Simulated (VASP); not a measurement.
# TiTe2 (P-3m1) in VASP: a series of runs

Aim: see how the results for TiTe2 move with the level of theory and the settings. Levels: PBE, PBE+D3(BJ). Tasks: single point.

All numbers are computed with VASP 6.6.1; they aren't measurements. Logs are shortened: lines on timing, memory, paths and dates and some standing lists are left out, and cuts for length are marked.

## 1. The cell of the first run

It takes space group P-3m1 (No. 164, trigonal). The conventional cell has a = 3.791 Å, b = 3.791 Å, c = 6.554 Å, α = 90.00°, β = 90.00°, γ = 120.00°. Ti (site symmetry -3m) has 6 Te at 2.77 Å within 3.6 Å. Te (site symmetry 3m) has 3 Ti at 2.77 Å within 3.6 Å.

## 2. Single point, PBE

Contents of INCAR:

```
SYSTEM = TiTe2
  PREC = Accurate
  ENCUT = 500
  EDIFF = 1E-6
  ISMEAR = 1
  SIGMA = 0.2
  LREAL = .False.
  LASPH = .True.
  NELM = 120
  ALGO = Normal
  ISIF = 2
  LWAVE = .False.
  LCHARG = .True.
  GGA = PE
  LELF = .True.
  LVHAR = .True.
  NBANDS = 19
  GGA_COMPAT = .False.
```

Contents of KPOINTS:

```
regular mesh
0
Gamma
  6 6 4
  0 0 0
```

Contents of POSCAR:

```
TiTe2
1.0
    3.7908320878      0.0000000000      0.0000000000
   -1.8954160439      3.2829568895      0.0000000000
    0.0000000000      0.0000000000      6.5541626300
Ti Te
1 2
Direct
    0.0000000000      0.0000000000      0.0000000000
    0.3333333333      0.6666666667      0.2578174199
    0.6666666667      0.3333333333      0.7421825801
```

Potentials or basis: VASP PAW PBE potentials, release 64 (Ti_sv, Te).

Launch:

```sh
cat potpaw_PBE.64/Ti_sv/POTCAR potpaw_PBE.64/Te/POTCAR > POTCAR
mpirun -np 1 vasp_std > vasp.out
```

OUTCAR:

```text
SYSTEM = TiTe2
   PREC = Accurate
   ENCUT = 500
   EDIFF = 1E-6
   ISMEAR = 1
   LREAL = .False.
   LASPH = .True.
   NELM = 120
   ISIF = 2
   GGA = PE

 ion  position               nearest neighbor table
   1  0.000  0.000  0.000-   2 2.77   3 2.77   2 2.77   3 2.77   3 2.77   2 2.77
   2  0.333  0.667  0.258-   1 2.77   1 2.77   1 2.77
   3  0.667  0.333  0.742-   1 2.77   1 2.77   1 2.77

  LATTYP: Found a hexagonal cell.
 ALAT       =     3.7908320878
 C/A-ratio  =     1.7289509211

  Lattice vectors:

 A1 = (   3.7908320878,   0.0000000000,   0.0000000000)
 A2 = (  -1.8954160439,   3.2829568895,   0.0000000000)
 A3 = (   0.0000000000,   0.0000000000,   6.5541626300)

Analysis of symmetry for initial positions (statically):
=====================================================================
 Subroutine PRICEL returns:
 Original cell was already a primitive cell.

 Routine SETGRP: Setting up the symmetry group for a
 hexagonal supercell.

 Subroutine GETGRP returns: Found 12 space group operations
 (whereof 12 operations were pure point group operations)
 out of a pool of 24 trial point group operations.

The static configuration has the point symmetry D_3d.

Analysis of symmetry for dynamics (positions and initial velocities):
=====================================================================
 Subroutine PRICEL returns:
 Original cell was already a primitive cell.

 Routine SETGRP: Setting up the symmetry group for a
 hexagonal supercell.

 Subroutine GETGRP returns: Found 12 space group operations
 (whereof 12 operations were pure point group operations)
 out of a pool of 24 trial point group operations.

The dynamic configuration has the point symmetry D_3d.

 Subroutine INISYM returns: Found 12 space group operations
 (whereof 12 operations are pure point group operations),
 and found     1 'primitive' translations

----------------------------------------------------------------------------------------

                                     Primitive cell

  volume of cell :      81.5675

  direct lattice vectors                    reciprocal lattice vectors
     3.790832088  0.000000000  0.000000000     0.263794327  0.152301726  0.000000000
    -1.895416044  3.282956889  0.000000000     0.000000000  0.304603452  0.000000000
     0.000000000  0.000000000  6.554162630     0.000000000  0.000000000  0.152574792

  length of vectors
     3.790832088  3.790832088  6.554162630     0.304603452  0.304603452  0.152574792

  position of ions in fractional coordinates (direct lattice)
     0.000000000  0.000000000  0.000000000
     0.333333333  0.666666667  0.257817420
     0.666666667  0.333333333  0.742182580

  ion indices of the primitive-cell ions
   primitive index   ion index
                 1           1
                 2           2
                 3           3

----------------------------------------------------------------------------------------

 KPOINTS: regular mesh

Automatic generation of k-mesh.
 Grid dimensions read from file:
 generate k-points for:    6    6    4

 Generating k-lattice:

  Cartesian coordinates                     Fractional coordinates (reciprocal lattice)
     0.043965721  0.025383621  0.000000000     0.166666667 -0.000000000  0.000000000
     0.000000000  0.050767242  0.000000000     0.000000000  0.166666667  0.000000000
     0.000000000  0.000000000  0.038143698     0.000000000  0.000000000  0.250000000

  Length of vectors
     0.050767242  0.050767242  0.038143698

  Shift w.r.t. Gamma in fractional coordinates (k-lattice)
     0.000000000  0.000000000  0.000000000

 Subroutine IBZKPT returns following result:
 ===========================================

 Found     24 irreducible k-points:

 Following reciprocal coordinates:
            Coordinates               Weight
  0.000000  0.000000  0.000000      1.000000
  0.166667  0.000000  0.000000      6.000000
  0.333333  0.000000  0.000000      6.000000
  0.500000  0.000000  0.000000      3.000000
  0.166667  0.166667  0.000000      6.000000
  0.333333  0.166667  0.000000     12.000000
[... 16 lines left out ...]
  0.333333  0.166667  0.500000     12.000000
  0.333333  0.333333  0.500000      2.000000
   k-points           NKPTS =     24   k-points in BZ     NKDIM =     24   number of bands    NBANDS=     19
   number of dos      NEDOS =    301   number of ions     NIONS =      3
   total plane-waves  NPLWV =  37632
   dimension x,y,z NGX =    28 NGY =   28 NGZ =   48
   dimension x,y,z NGXF=    56 NGYF=   56 NGZF=   96
   ions per type =               1   2
   NGX,Y,Z   is equivalent  to a cutoff of  12.28, 12.28, 12.18 a.u.
   NGXF,Y,Z  is equivalent  to a cutoff of  24.56, 24.56, 24.35 a.u.
 SYSTEM =  TiTe2
   PREC   = accura    normal or accurate (medium, high low for compatibility)
   ISTART =      0    job   : 0-new  1-cont  2-samecut
   ICHARG =      2    charge: 1-file 2-atom 10-const
   ISPIN  =      1    spin polarized calculation?
   LNONCOLLINEAR =      F non collinear calculations
   LSORBIT =      F    spin-orbit coupling
   LASPH  =      T    aspherical Exc in radial PAW
   ENCUT  =  500.0 eV  36.75 Ry    6.06 a.u.   6.91  6.91 11.95*2*pi/ulx,y,z
   NELM   =    120;   NELMIN=  2; NELMDL= -5     # of ELM steps
   EDIFF  = 0.1E-05   stopping-criterion for ELM
   LREAL  =      F    real-space projection
   EDIFFG = 0.1E-04   stopping-criterion for IOM
   NSW    =      0    number of steps for IOM
   IBRION =     -1    ionic relax: 0-MD 1-quasi-New 2-CG
   NFREE  =      0    steps in history (QN), initial steepest desc. (CG)
   ISIF   =      2    stress and relaxation
   ISYM   =      2    0-nonsym 1-usesym 2-fastsym
   POTIM  = 0.5000    time-step for ionic-motion
   TEBEG  =    0.0;   TEEND  =   0.0 temperature during run
   PSTRESS=    0.0 pullay stress
   NELECT =      24.0000    total number of electrons
   NUPDOWN=      -1.0000    fix difference up-down
   EMIN   =  10.00;   EMAX   =-10.00  energy-range for DOS
   EFERMI =   0.00;   METHOD = LEGACY
   ISMEAR =     1;   SIGMA  =   0.20  broadening in eV -4-tet -1-fermi 0-gaus
   EFERMI_NEDOS =   21; number of points for ismear=-14 and -15
   IALGO  =     38    algorithm
   IMIX   =      4    mixing-type and parameters
     AMIX     =   0.40;   BMIX     =  1.00
     AMIX_MAG =   1.60;   BMIX_MAG =  1.00
  volume/ion in A,a.u.               =      27.19       183.48
  Fermi-wavevector in a.u.,A,eV,Ry     =   1.088862  2.057651 16.131352  1.185621
  Thomas-Fermi vector in A             =   2.225053
   LORBIT       =      0    0 simple, 1 ext, 2 COOP (PROOUT), +10 PAW based schemes
   GGA     = PE    functional components
   LHFCALC =     F    Hartree Fock is set to
   AEXX    =    0.0000 exact exchange contribution
   IVDW    =     0    specifies the selected vdW correction
   LEPSILON=     F    determine dielectric tensor
   LRPA    =     F    only Hartree local field effects (RPA)
 non-spin polarized calculation
 Methfessel and Paxton  Order N= 1 SIGMA  =   0.20
  energy-cutoff  :      500.00
  volume of cell :       81.57
 maximum number of plane-waves:      2094
   NGX = 13   NGY = 13   NGZ = 23

 number of electron      24.0000001 magnetization

 Free energy of the ion-electron system (eV)
  ---------------------------------------------------
  ext. energy  EPLUGINS =         0.00000000
  ---------------------------------------------------
  free energy    TOTEN  =       -16.20728771 eV

  energy without entropy =      -16.20618537  energy(sigma->0) =      -16.20692026

 E-fermi :   6.6168     XC(G=0):  -9.7667

 val. band max:        6.5951221259   @ k =   0.5000   0.0000   0.2500
 cond. band min:       6.6647876749   @ k =   0.5000   0.0000   0.0000
 fundamental gap:      0.0696655490
 Fermi energy:         6.6167989641

 k-point     1 :       0.0000    0.0000    0.0000
  band No.  band energies     occupation
      1     -50.8602      2.00000
      2     -27.1153      2.00000
      3     -27.1153      2.00000
      4     -27.0851      2.00000
      5      -5.7155      2.00000
      6      -4.2718      2.00000
[... 11 lines left out ...]
     18      11.7121      0.00000
     19      12.4906      0.00000

 k-point     2 :       0.1667    0.0000    0.0000
  band No.  band energies     occupation
      1     -50.8595      2.00000
      2     -27.1255      2.00000
      3     -27.1177      2.00000
      4     -27.0827      2.00000
      5      -5.4188      2.00000
      6      -4.1250      2.00000
[... 11 lines left out ...]
     18      12.7005      0.00000
     19      13.4931      0.00000

 k-point     3 :       0.3333    0.0000    0.0000
  band No.  band energies     occupation
      1     -50.8581      2.00000
      2     -27.1458      2.00000
      3     -27.1223      2.00000
      4     -27.0780      2.00000
      5      -4.6554      2.00000
      6      -3.8318      2.00000
[... 11 lines left out ...]
     18      12.0914      0.00000
     19      12.5151      0.00000

 k-point     4 :       0.5000    0.0000    0.0000
  band No.  band energies     occupation
      1     -50.8574      2.00000
      2     -27.1559      2.00000
      3     -27.1246      2.00000
      4     -27.0756      2.00000
      5      -3.9947      2.00000
      6      -3.8308      2.00000
[... 11 lines left out ...]
     18      11.9471      0.00000
     19      12.2282      0.00000

 k-point     5 :       0.1667    0.1667    0.0000
  band No.  band energies     occupation
      1     -50.8584      2.00000
      2     -27.1388      2.00000
      3     -27.1231      2.00000
      4     -27.0792      2.00000
      5      -4.8848      2.00000
      6      -3.8961      2.00000
[... 11 lines left out ...]
     18      12.7939      0.00000
     19      13.6568      0.00000
[... 334 lines left out ...]
      2     -27.1558      2.00000
      3     -27.1246      2.00000
      4     -27.0756      2.00000
      5      -4.0075      2.00000
      6      -3.7883      2.00000
[... 11 lines left out ...]
     18      10.8357      0.00000
     19      11.2267      0.00000

 k-point    22 :       0.1667    0.1667    0.5000
  band No.  band energies     occupation
      1     -50.8584      2.00000
      2     -27.1388      2.00000
      3     -27.1231      2.00000
      4     -27.0792      2.00000
      5      -4.5107      2.00000
      6      -4.3734      2.00000
[... 11 lines left out ...]
     18      13.1240      0.00000
     19      13.2986      0.00000

 k-point    23 :       0.3333    0.1667    0.5000
  band No.  band energies     occupation
      1     -50.8573      2.00000
      2     -27.1506      2.00000
      3     -27.1299      2.00000
      4     -27.0757      2.00000
      5      -3.9722      2.00000
      6      -3.8628      2.00000
[... 11 lines left out ...]
     18      11.8158      0.00000
     19      12.1995      0.00000

 k-point    24 :       0.3333    0.3333    0.5000
  band No.  band energies     occupation
      1     -50.8570      2.00000
      2     -27.1433      2.00000
      3     -27.1433      2.00000
      4     -27.0745      2.00000
      5      -3.7259      2.00000
      6      -3.7259      2.00000
[... 11 lines left out ...]
     18      12.3025      0.00000
     19      12.3025      0.00000

------------------------ aborting loop because EDIFF is reached ----------------------------------------

  FORCE on cell =-STRESS in cart. coord.  units (eV):
  Direction    XX          YY          ZZ          XY          YZ          ZX
  --------------------------------------------------------------------------------------
  -------------------------------------------------------------------------------------
  Total        0.3286176      0.3286176      0.6306777      0.0000000      0.0000000      0.0000000
  in kB        6.4548245      6.4548245     12.3879982      0.0000000      0.0000000      0.0000000
  external PRESSURE =       8.4325490 kB  Pullay stress =       0.0000000 kB

 VOLUME and BASIS-vectors are now :
 -----------------------------------------------------------------------------
  energy-cutoff  :      500.00
  volume of cell :       81.57
      direct lattice vectors                 reciprocal lattice vectors
     3.790832088  0.000000000  0.000000000     0.263794327  0.152301726  0.000000000
    -1.895416044  3.282956889  0.000000000     0.000000000  0.304603452  0.000000000
     0.000000000  0.000000000  6.554162630     0.000000000  0.000000000  0.152574792

 POSITION                                       TOTAL-FORCE (eV/Angst)
 -----------------------------------------------------------------------------------
      0.00000      0.00000      0.00000        -0.000000      0.000000     -0.000000
     -0.00000      2.18864      1.68978         0.000000      0.000000      0.119900
      1.89542      1.09432      4.86439        -0.000000      0.000000     -0.119900
 -----------------------------------------------------------------------------------
    total drift:                               -0.000000     -0.000000      0.000000

  FREE ENERGIE OF THE ION-ELECTRON SYSTEM (eV)
  ---------------------------------------------------
  free  energy   TOTEN  =       -16.2072877108 eV

  energy  without entropy=      -16.2061853659  energy(sigma->0) =      -16.20692026
```

Wall time 40 s (1 thread of Intel Xeon 8481C, shared host); peak memory 0.2 GiB.

What came out:

- Free energy: -16.2073 eV
- Pressure: 0.8 GPa
- Largest force: 0.120 eV/Å
- Band gap on the k mesh: zero (bands 12 and 13 overlap by 0.62 eV)

Forces in eV/Å, atoms in the order of the input:
```
Ti   0.000  0.000  0.000
Te   0.000  0.000  0.120
Te   0.000  0.000 -0.120
```

Stress tensor (GPa, compression positive):
```
0.65 0.00 0.00
0.00 0.65 0.00
0.00 0.00 1.24
```

Caveat: spin-orbit coupling is left out, which moves the levels of the heavy elements; this functional lacks dispersion, which binds layers or chains, so the pressure and a relaxed spacing across them are unreliable.

## 3. Single point, PBE

Contents of INCAR:

```
PREC = Accurate
ENCUT = 500
EDIFF = 1E-6
ISMEAR = -1
SIGMA = 0.02
LREAL = F
LASPH = T
NELM = 120
ALGO = Normal
ISIF = 2
LWAVE = F
LCHARG = F
GGA = PE
ISYM = 0
NBANDS = 19
GGA_COMPAT = F
```

Contents of KPOINTS:

```
Automatic mesh
0
Gamma
  6 6 4
```

POSCAR is that of step 2.

Potentials or basis: VASP PAW PBE potentials, release 64 (Ti_sv, Te).

Launch:

```sh
cat potpaw_PBE.64/Ti_sv/POTCAR potpaw_PBE.64/Te/POTCAR > POTCAR
mpirun -np 1 vasp_std > vasp.out
```

Run time: 87 s. Hardware: 1 thread of Intel Xeon (Emerald Rapids), shared host; peak memory 0.26 GiB.

It converged, with:

* Free energy: -16.2076 eV
* Pressure: 0.7 GPa
* Largest force: 0.128 eV/Å
* Band gap on the k mesh: zero (bands 12 and 13 overlap by 0.62 eV)

Forces in eV/Å, atoms in the order of the input:
```
Ti   0.000  0.000  0.000
Te   0.000  0.000  0.128
Te   0.000  0.000 -0.128
```

Stress tensor (GPa, compression positive):
```
0.48 0.00 0.00
0.00 0.48 0.00
0.00 0.00 1.14
```

Levels at points of the mesh, in eV from the Fermi level:
```csv
k point,band 10,band 11,band 12,band 13,band 14,band 15
"(0.00, 0.00, 0.00)",0.38,0.38,0.38,0.47,1.01,1.01
"(0.50, 0.00, 0.00)",-2.39,-1.80,-1.13,0.04,1.12,1.44
"(0.00, 0.50, 0.00)",-2.39,-1.80,-1.13,0.04,1.12,1.44
"(0.50, 0.50, 0.00)",-2.39,-1.80,-1.13,0.04,1.12,1.44
"(0.00, 0.00, 0.50)",-1.67,0.37,0.37,0.74,0.74,1.02
"(0.50, 0.00, 0.50)",-2.03,-1.04,-0.69,-0.24,1.12,1.42
"(0.00, 0.50, 0.50)",-2.03,-1.04,-0.69,-0.24,1.12,1.42
"(0.50, 0.50, 0.50)",-2.03,-1.04,-0.69,-0.24,1.12,1.42
```

Caveat: spin-orbit coupling is left out, which moves the levels of the heavy elements; this functional lacks dispersion, which binds layers or chains, so the pressure and a relaxed spacing across them are unreliable.

(Part 1 of 2 ends here.)

The gap in the log of VASP goes by the Fermi energy; the results here count the filled bands.